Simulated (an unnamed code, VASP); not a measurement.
## Two plane-wave programs on Hf2Si

Contents of INCAR:

```
SYSTEM = Hf2Si
PREC = Accurate ; ENCUT = 600
EDIFF = 1E-6 ; ISMEAR = 0
SIGMA = 0.1 ; LREAL = .False.
LASPH = .True. ; NELM = 80
ALGO = Fast ; ISIF = 3
LWAVE = .False. ; LCHARG = .False.
GGA = CA ; IBRION = 2
NSW = 100 ; EDIFFG = -0.005
```

The input KPOINTS:

```
Automatic mesh
0
Gamma
  10 10 10
  0 0 0
```

The input POSCAR:

```
Hf2Si
1.0
   -3.2753522240      3.2753522240      2.5828233930
    3.2753522240     -3.2753522240      2.5828233930
    3.2753522240      3.2753522240     -2.5828233930
Hf Si
4 2
Direct
    0.8435136200      0.6564863800      0.5000000000
    0.3435136200      0.8435136200      0.1870272400
    0.1564863800      0.3435136200      0.5000000000
    0.6564863800      0.1564863800      0.8129727600
    0.7500000000      0.7500000000      0.0000000000
    0.2500000000      0.2500000000      0.0000000000
```

Input for the unnamed code:

```yaml
crystal:
  lattice:
    - [-3.275352224, 3.275352224, 2.582823393]
    - [3.275352224, -3.275352224, 2.582823393]
    - [3.275352224, 3.275352224, -2.582823393]
  atoms:
    - { symbol: Hf, position: [0.84351362, 0.65648638, 0.5] }
    - { symbol: Hf, position: [0.34351362, 0.84351362, 0.18702724] }
    - { symbol: Hf, position: [0.15648638, 0.34351362, 0.5] }
    - { symbol: Hf, position: [0.65648638, 0.15648638, 0.81297276] }
    - { symbol: Si, position: [0.75, 0.75, 0.0] }
    - { symbol: Si, position: [0.25, 0.25, 0.0] }
basis:
  ecutwfc: 420
kpoints:
  mp_grid: { grid: [10, 10, 10] }
hamiltonian:
  xc: lda
scf:
  occupations: { method: gaussian, width: 0.1 }
output:
  forces: true
  stress: true
  eigenvalues: true
  write_density: true
  write_potential: true
  elf: true
  volumetric_format: npy
relax:
  adjacent_minimum: "off"
  f_tol: 0.005
  max_steps: 80
  cell: { stress_tol: 0.05 }
```

Alike in both runs: task relaxation of cell and atoms; functional LDA; k mesh 10 × 10 × 10; occupations gaussian, width 0.1 eV; no spin polarisation.

|  | VASP | unnamed code |
| --- | --- | --- |
| version | VASP 6.6.1 | unnamed code |
| potentials or method | VASP PAW LDA potentials, release 64 (Hf_pv, Si) | scalar-relativistic, plane waves, PAW |
| plane-wave cutoff (eV) | 600 | 420 |
| valence electrons in the cell | 48 | 112 |

The unnamed code gave:

- gap on the k mesh at the Fermi level, each at its own relaxed structure (eV): none
- relaxed volume (Å³/atom): 17.69
- relaxed length of the cell vector where the two differ most in proportion (Å): 5.225

Task: What did VASP give for the same quantities?

Result: gap on the k mesh at the Fermi level, each at its own relaxed structure (eV): none; relaxed volume (Å³/atom): 17.72; relaxed length of the cell vector where the two differ most in proportion (Å): 5.229.

LDA's correlation is that of Perdew and Zunger in VASP and of Perdew and Wang (1992) in the unnamed code. A gap of «none» marks a metal or a gap that the smearing closes. VASP's potentials hold 48 valence electrons a cell and the unnamed code's 112, so a difference there can come from the potentials and not from the codes.

Neither program's run includes spin-orbit coupling.

Time and hardware:

|  | unnamed code | VASP |
| --- | --- | --- |
| wall time | 172 s | not given |
| run on | 4 threads | 1 core |
| processor | Intel Xeon at 2.5 GHz (Skylake/Cascade Lake) | AMD EPYC 9R45 (Zen 5) |
| launch command | `dft run input.yaml --threads 4 --pin off --max-ram 12288MiB --backend cpu --events-out ev --progress --plain --runs-dir out` | `mpirun -np 1 vasp_std > vasp.out` |

Each time is that of a single run on a shared host, so it is rough. The unnamed code's time covers its whole relaxation, of 5 steps. The unnamed code was a development build. These times show the scale of the cost.
